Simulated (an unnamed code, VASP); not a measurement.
BeS in VASP and in the unnamed code

POSCAR

```
BeS
1.0
    0.0220824410      2.4320456090      2.4320456090
    2.4320456090      0.0220824410      2.4320456090
    2.4320456090      2.4320456090      0.0220824410
Be S
1 1
Direct
    0.0004606679      0.0004606679      0.0004606679
    0.2495393321      0.2495393321      0.2495393321
```

INCAR.step1

```
SYSTEM = BeS
  ALGO = Normal
  EDIFF = 1E-4
  ENCUT = 520
  GGA = PE
  ISMEAR = 0
  LASPH = .TRUE.
  LCHARG = .FALSE.
  LREAL = .FALSE.
  LWAVE = .TRUE.
  NBANDS = 11
  NELM = 80
  PREC = Accurate
  SIGMA = 0.01
```

INCAR.step2

```
SYSTEM = BeS
  ALGO = Normal
  EDIFF = 1E-6
  ENCUT = 520
  ISIF = 2
  ISMEAR = 0
  ISTART = 1
  LASPH = .TRUE.
  LCHARG = .FALSE.
  LMIXTAU = .TRUE.
  LREAL = .FALSE.
  LWAVE = .FALSE.
  METAGGA = R2SCAN
  NBANDS = 11
  NELM = 80
  PREC = Accurate
  SIGMA = 0.01
```

Contents of KPOINTS:

```
k-points
0
G
  10 10 10
  0 0 0
```

Input for the unnamed code:

```yaml
crystal:
  lattice:
    - [0.022082441, 2.432045609, 2.432045609]
    - [2.432045609, 0.022082441, 2.432045609]
    - [2.432045609, 2.432045609, 0.022082441]
  atoms:
    - { symbol: Be, position: [0.0004606679, 0.0004606679, 0.0004606679] }
    - { symbol: S, position: [0.2495393321, 0.2495393321, 0.2495393321] }
kpoints:
  mp_grid: { grid: [10, 10, 10] }
  band_path:
    path:
      - [0.0, 0.0, 0.0]
      - [-0.5, -0.5, 0.0]
      - [-0.375, -0.375, 0.25]
      - [-0.375, 0.0, 0.375]
      - [0.0, 0.0, 0.5]
      - [-0.5, -0.25, 0.25]
      - [-0.0375, 0.0, 0.0375]
      - [0.0, 0.5, 0.5]
    npoints: 1
hamiltonian:
  xc: r2scan
scf:
  occupations: { method: fixed }
  n_extra_bands: 4
output:
  forces: true
  stress: true
  eigenvalues: true
```

Change from the starting cell: epitaxial_111 strain -1.0%.

Alike in both runs: task single point; functional r2SCAN; k mesh 10 × 10 × 10; no spin polarisation.

|  | VASP | unnamed code |
| --- | --- | --- |
| version | VASP 6.6.1 | unnamed code |
| potentials or method | VASP PAW PBE potentials, release 64 (Be, S) | plane waves, PAW |
| plane-wave cutoff (eV) | 520 | 500 |
| occupations | gaussian, width 0.01 eV | fixed |
| valence electrons in the cell | 8 | 8 |

VASP gave:

```
gap on the k mesh at the Fermi level (eV)                     : 3.52
pressure (GPa)                                                : 2.0
traceless stress, the component that is largest in VASP (GPa) : -0.82
```

Question: Estimate the unnamed code's values.

Answer: gap on the k mesh at the Fermi level (eV): 3.51; pressure (GPa): 1.7; traceless stress, the component that is largest in VASP (GPa): -0.82.

VASP's potentials were made for PBE, not for r2SCAN.

How long it took:

|  | VASP | unnamed code |
| --- | --- | --- |
| wall time | not given | 3 s |
| run on | 1 core | 2 threads |
| processor | Intel Xeon 6975P-C | AMD EPYC 7R13 (Zen 3) |
| launch command | `mpirun -np 1 vasp_std > vasp.out` | `dft run input.yaml --threads 2 --pin off --max-ram 29491MiB --backend cpu --events-out ev --progress --plain --runs-dir out` |

Each run was timed once on a shared host, so it is rough. A run may also have computed things that aren't shown. The unnamed code was a development build.
